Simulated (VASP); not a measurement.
A run of VASP 6.6.1 is set up as follows.

The input POSCAR:

```
HfN
1.0
    0.0000000000      2.4548220000      2.7768946464
    2.4548220000      0.0000000000      2.7768946464
    2.4548220000      2.4548220000      0.0000000000
Hf N
1 1
Direct
    0.0000000000      0.0000000000      0.0000000000
    0.7500000000      0.7500000000      0.7500000000
```

INCAR.step1

```
  PREC = Accurate
  ENCUT = 520
  ISMEAR = 0
  SIGMA = 0.15
  LREAL = F
  LASPH = T
  NELM = 60
  NBANDS = 14
  GGA = PE
  ALGO = Normal
  EDIFF = 1E-4
  LWAVE = T
  LCHARG = F
```

File INCAR.step2:

```
  PREC = Accurate
  ENCUT = 520
  EDIFF = 1E-6
  ISMEAR = 0
  SIGMA = 0.15
  LREAL = F
  LASPH = T
  NELM = 60
  ALGO = Normal
  ISIF = 2
  LWAVE = F
  LCHARG = T
  METAGGA = R2SCAN
  LMIXTAU = T
  LELF = T
  LVHAR = T
  NBANDS = 14
  ISTART = 1
```

File KPOINTS:

```
Automatic mesh
0
Gamma
  16 16 16
```

Potentials or basis: VASP PAW PBE potentials, release 64 (Hf_pv, N).

Command:

```console
$ cat potpaw_PBE.64/Hf_pv/POTCAR potpaw_PBE.64/N/POTCAR > POTCAR
$ cp INCAR.step1 INCAR
$ mpirun -np 1 vasp_std > vasp.out
$ cp INCAR.step2 INCAR
$ mpirun -np 1 vasp_std > vasp.out
```

**Question.** What does it give for the pressure?

**Answer.** -22.4 GPa.

**Question.** Estimate the band gap on the k mesh.

**Answer.** Zero (an odd number of electrons rules out a gap without spin polarisation).

Stress tensor (GPa, compression positive):
```
-15.17   0.00   0.00
  0.00 -15.17   0.00
  0.00   0.00 -36.98
```

Caveat: the cell differs from its parent crystal (strain +0.1312 x Voigt [0, 0, 1, 0, 0, 0]); the stress differs along the axes, from -37 to -15 GPa; the PAW data sets were made with another functional, which shifts forces and pressure a little; spin-orbit coupling is left out, which moves the levels of the heavy elements; an odd number of electrons without spin polarisation forces a metal; a magnetic or distorted state may lie lower.

Timing: the r2SCAN single point behind this (2 atoms in its input) took 10 min of wall time on one MPI rank of Intel Xeon Platinum 8375C (Ice Lake). The host was shared with other jobs, which can slow a run.
